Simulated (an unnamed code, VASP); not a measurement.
## Two plane-wave programs on YN

```xyz
2
Lattice="0.0000 2.6480 2.6480 2.6480 0.0000 2.6480 2.6480 2.6480 0.0000" Properties=species:S:1:pos:R:3 pbc="T T T"
Y     0.0000    0.0000    0.0000
N     1.3240    1.3240    1.3240
```

Alike in both runs: task single point; functional PBE; k mesh 9 × 9 × 9; occupations gaussian, width 0.029 eV; no spin polarisation.

|  | VASP | unnamed code |
| --- | --- | --- |
| version | VASP 6.6.1 | unnamed code |
| potentials or method | VASP PAW PBE potentials, release 64 (Y_sv, N) | unnamed-code PAW |
| plane-wave cutoff (eV) | 600 | 420 |
| valence electrons in the cell | 16 | 16 |

```csv
,VASP,unnamed code,unnamed code less VASP
gap on the k mesh at the Fermi level (eV),2.08,2.10,+0.014
least direct gap on the mesh (eV),2.32,2.32,+0.003
pressure (GPa),-1.3,-1.1,+0.23
```

Noted on the unnamed code's run: odd divisions of the mesh miss points on the zone boundary, where band edges often lie, so the gap on the mesh can be too wide.

Cost of the runs:

|  | VASP | unnamed code |
| --- | --- | --- |
| wall time | not given | 1.1 s |
| run on | 1 core | 2 threads |
| processor | AMD EPYC 7R43 (Zen 3) | Arm Neoverse V2 |
| launch command | `mpirun -np 1 vasp_std > vasp.out` | `dft run input.yaml --threads 2 --pin off --max-ram 5632MiB --backend cpu --events-out ev --progress --plain --runs-dir out` |

Each time is that of a single run on a shared host, so it is rough. A time includes anything else that the run computed. The unnamed code was a development build.
